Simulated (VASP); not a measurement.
Set up this calculation in VASP 6.6.1, as the native input.

```
Task                   : single point
Functional             : PBEsol
Potentials or basis    : VASP PAW PBE potentials, release 64 (Ti_sv, Co)
Cutoff                 : 550 eV
k mesh                 : 10 × 10 × 10
Occupations            : gaussian, width 0.1 eV
Spin                   : no spin polarisation
Dipole correction      : no
Second try             : not_converged
Further INCAR settings : ALGO = All; EDIFF = 1e-06; NBANDS = 42
```

The structure of Ti2Co lies in POSCAR:

```
Ti2Co
1.0
    0.0000000000      3.4769866407      3.4769866407
    3.4769866407      0.0000000000      3.4769866407
    3.4769866407      3.4769866407      0.0000000000
Ti Co
4 2
Direct
    0.1250000000      0.1250000000      0.1250000000
    0.6250000000      0.1250000000      0.1250000000
    0.1250000000      0.1250000000      0.6250000000
    0.1250000000      0.6250000000      0.1250000000
    0.5000000000      0.5000000000      0.5000000000
    0.7500000000      0.7500000000      0.7500000000
```

One way to write it, as run:

INCAR

```
SYSTEM = Ti2Co
PREC = Accurate ; ENCUT = 550
EDIFF = 1E-6 ; ISMEAR = 0
SIGMA = 0.1 ; LREAL = .False.
LASPH = .True. ; NELM = 300
ALGO = All ; ISIF = 2
LWAVE = .False. ; LCHARG = .False.
GGA = PS ; NBANDS = 42
GGA_COMPAT = .False. ; ISEARCH = 1
KPAR = 4
```

KPOINTS

```
Automatic mesh
0
Gamma
  10 10 10
  0 0 0
```

Potentials or basis: VASP PAW PBE potentials, release 64 (Ti_sv, Co).

Launch:

```console
$ cat potpaw_PBE.64/Ti_sv/POTCAR potpaw_PBE.64/Co/POTCAR > POTCAR
$ mpirun -np 4 vasp_std > vasp.out
```

It gave:

```
Pressure               : 0.1 GPa
Band gap on the k mesh : zero (bands 33 and 34 overlap by 0.47 eV)
```

Caveat: the PAW data sets were made with another functional, which shifts forces and pressure a little; the run has no spin polarisation.

Run time: 2.2 min on 4 MPI ranks on Intel(R) Xeon(R) Platinum 8488C (Sapphire Rapids) (shared host), peak memory 0.47 GiB a rank.
